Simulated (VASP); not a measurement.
Write the native input for VASP 6.6.1 that does the following.

```yaml
Task: single point
Functional: PBE-based screened hybrid with 25 % exact exchange
Potentials_or_basis: VASP PAW PBE potentials, release 64 (Si)
Cutoff: 520 eV
k_mesh: 4 × 4 × 4
Occupations: fermi-dirac, width 0.05 eV
Spin: no spin polarisation
Dipole_correction: no
Grid_for_exact_exchange_PRECFOCK: Normal
Share_of_exact_exchange: 0.25
Further_INCAR_settings: ALGO = Normal; EDIFF = 1e-07; NBANDS = 13
Screening_parameter: 0.6 1/Å
```

The system is Si.

```
CELL_PARAMETERS angstrom
3.90575 0.00000 0.00000
-1.95287 3.38248 0.00000
0.00000 0.00000 4.11666
ATOMIC_POSITIONS crystal
Si 0.00000 0.50000 0.33333
Si 0.50000 0.50000 0.66667
Si 0.50000 0.00000 0.00000
```

These files were run (other wordings do the same):

POSCAR

```
Si
1.0
    3.9057500000      0.0000000000      0.0000000000
   -1.9528700000      3.3824800000      0.0000000000
    0.0000000000      0.0000000000      4.1166600000
Si
3
Direct
    0.0000000000      0.5000000000      0.3333300000
    0.5000000000      0.5000000000      0.6666700000
    0.5000000000      0.0000000000      0.0000000000
```

INCAR.step1

```
PREC = Accurate
ENCUT = 520
EDIFF = 1E-5
ISMEAR = -1
SIGMA = 0.05
LREAL = False
LASPH = True
NELM = 60
ALGO = Normal
ISIF = 2
LWAVE = True
LCHARG = False
GGA = PE
NBANDS = 13
```

INCAR.step2

```
PREC = Accurate
ENCUT = 520
EDIFF = 1E-7
ISMEAR = -1
SIGMA = 0.05
LREAL = False
LASPH = True
NELM = 60
ALGO = Normal
ISIF = 2
LWAVE = False
LCHARG = False
GGA = PE
LHFCALC = True
AEXX = 0.25
HFSCREEN = 0.6
PRECFOCK = Normal
ISTART = 1
NBANDS = 13
```

KPOINTS

```
regular mesh
0
Gamma
  4 4 4
```

Potentials or basis: VASP PAW PBE potentials, release 64 (Si).

Launch:

```bash
$ cat potpaw_PBE.64/Si/POTCAR > POTCAR
$ cp INCAR.step1 INCAR
$ mpirun -np 1 vasp_std > vasp.out
$ cp INCAR.step2 INCAR
$ mpirun -np 1 vasp_std > vasp.out
```

It gave:

```json
{
 "Pressure": "-1.5 GPa",
 "Band gap on the k mesh": "zero (bands 6 and 7 overlap by 0.06 eV)"
}
```

Caveat: the k points lie up to 0.46 Å⁻¹ apart; the PAW data sets were made with another functional, which shifts forces and pressure a little.

Run time: 12 min on 1 thread of AMD EPYC 9755 128-Core Processor (shared host), peak memory 0.24 GiB.
